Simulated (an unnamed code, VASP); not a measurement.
**C3N2: VASP beside the unnamed code**

Contents of INCAR:

```
SYSTEM = C3N2
PREC = Accurate
ENCUT = 520
EDIFF = 1E-7
ISMEAR = 0
SIGMA = 0.1
LREAL = .FALSE.
LASPH = .TRUE.
NELM = 150
ALGO = Normal
ISIF = 2
LWAVE = .FALSE.
LCHARG = .FALSE.
ISPIN = 2
MAGMOM = 1 1 1 1 1
LORBIT = 11
GGA = PE
NBANDS = 23
```

KPOINTS

```
regular mesh
0
G
  6 6 6
  0 0 0
```

The input POSCAR:

```
C3N2
1.0
    1.5285433600      0.8825049200      7.0434253800
   -1.5285433600      0.8825049200      7.0434253800
    0.0000000000     -1.7650098500      7.0434253800
C N
3 2
Direct
    0.0000000000      0.0000000000      0.0000000000
    0.2117000100      0.2117000100      0.2117000100
    0.7882999900      0.7882999900      0.7882999900
    0.4007999900      0.4007999900      0.4007999900
    0.5992000100      0.5992000100      0.5992000100
```

Input for the unnamed code:

```yaml
crystal:
  lattice:
    - [1.52854336, 0.88250492, 7.04342538]
    - [-1.52854336, 0.88250492, 7.04342538]
    - [0.0, -1.76500985, 7.04342538]
  atoms:
    - { symbol: C, position: [0.0, 0.0, 0.0], spin: 1.0 }
    - { symbol: C, position: [0.21170001, 0.21170001, 0.21170001], spin: 1.0 }
    - { symbol: C, position: [0.78829999, 0.78829999, 0.78829999], spin: 1.0 }
    - { symbol: "N", position: [0.40079999, 0.40079999, 0.40079999], spin: 1.0 }
    - { symbol: "N", position: [0.59920001, 0.59920001, 0.59920001], spin: 1.0 }
basis:
  ecutwfc: 420
kpoints:
  mp_grid: { grid: [6, 6, 6] }
hamiltonian:
  xc: pbe
scf:
  occupations: { method: gaussian, width: 0.1 }
  lower_state_search: "off"
output:
  forces: true
  stress: true
  eigenvalues: true
  populations: true
magnetization:
  spin_polarized: true
```

Change from the starting cell: species swapped into the Bi2Se3 type (R-3m, No. 166).

Alike in both runs: task single point; functional PBE; k mesh 6 × 6 × 6; occupations gaussian, width 0.1 eV; collinear spin.

|  | VASP | unnamed code |
| --- | --- | --- |
| version | VASP 6.6.1 | unnamed code |
| potentials or method | VASP PAW PBE potentials, release 64 (C, N) | scalar-relativistic, plane waves, PAW |
| plane-wave cutoff (eV) | 520 | 420 |
| valence electrons in the cell | 22 | 22 |

```tsv
	VASP	unnamed code	unnamed code less VASP
gap on the k mesh at the Fermi level (eV)	none	none	-
rms of the force components (eV/Å)	1.418	1.420	+0.0026
net moment per atom (μB)	0.00	0.00	0.000
```

Atom by atom the forces differ by 0.003 eV/Å (rms over components). A gap of «none» marks a metal or a gap that the smearing closes. With one functional, cell and mesh, what is left measures potentials, basis and numerics. The unnamed code's warnings: seeded moment not kept.

The k mesh is coarse, so the values compare programs but aren't converged.

Cost of the runs:

|  | VASP | unnamed code |
| --- | --- | --- |
| wall time | not given | 8.4 s |
| run on | 1 core | 1 thread |
| processor | AMD EPYC 7R13 | Arm Neoverse V1 |
| launch command | `mpirun -np 1 vasp_std > vasp.out` | `dft run input.yaml --threads 1 --pin off --max-ram 2560MiB --backend cpu --events-out ev --progress --plain --runs-dir out` |

Each time is that of a single run on a shared host, so it is rough. A time includes anything else that the run computed. The unnamed code was a development build. These times show the scale of the cost.
